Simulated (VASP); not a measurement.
A run of VASP 6.6.1 is set up as follows.

The input POSCAR:

```
TaGe3Pt2
1.0
    3.7193165430      0.0000000000      0.0000000000
    0.0000000000      3.7193165430      0.0000000000
    0.0000000000      0.0000000000      7.4130368013
Ta Ge Pt
1 3 2
Direct
    0.0000000000      0.0000000000      0.0000000000
    0.0000000000      0.5000000000      0.3518300345
    0.5000000000      0.0000000000      0.6481699655
    0.5000000000      0.5000000000      0.0000000000
    0.0000000000      0.5000000000      0.7012229029
    0.5000000000      0.0000000000      0.2987770971
```

Contents of INCAR.step1:

```
  PREC = Accurate
  ENCUT = 550
  ISMEAR = 0
  SIGMA = 0.1
  LREAL = False
  LASPH = True
  NELM = 120
  NBANDS = 46
  GGA = PE
  ALGO = Normal
  EDIFF = 1E-5
  LWAVE = True
  LCHARG = False
  GGA_COMPAT = False
```

INCAR.step2

```
  PREC = Accurate
  ENCUT = 550
  EDIFF = 1E-6
  ISMEAR = 0
  SIGMA = 0.1
  LREAL = False
  LASPH = True
  NELM = 120
  ALGO = Normal
  ISIF = 2
  LWAVE = False
  LCHARG = False
  METAGGA = R2SCAN
  LMIXTAU = True
  NBANDS = 46
  ISTART = 1
  GGA_COMPAT = False
```

The input KPOINTS:

```
regular mesh
0
Gamma
  8 8 4
```

Potentials or basis: VASP PAW PBE potentials, release 64 (Ta_pv, Ge_d, Pt).

Command:

```sh
$ cat potpaw_PBE.64/Ta_pv/POTCAR potpaw_PBE.64/Ge_d/POTCAR potpaw_PBE.64/Pt/POTCAR > POTCAR
$ cp INCAR.step1 INCAR
$ mpirun -np 1 vasp_std > vasp.out
$ cp INCAR.step2 INCAR
$ mpirun -np 1 vasp_std > vasp.out
```

(1) Estimate the largest force.

(2) Predict the pressure.

(3) Estimate the band gap on the k mesh.

Results:

(1) 0.106 eV/Å.

(2) -3.8 GPa.

(3) zero (an odd number of electrons rules out a gap without spin polarisation).

Caveat: the cell stands under tension; the PAW data sets were made with another functional, which shifts forces and pressure a little; spin-orbit coupling is left out, which moves the levels of the heavy elements; an odd number of electrons without spin polarisation forces a metal; a magnetic or distorted state may lie lower.

Time and hardware: the r2SCAN single point behind this (6 atoms in its input) took 14 min of wall time on one MPI rank of virtual AMD Turin. The host was shared with other jobs, which can slow a run.
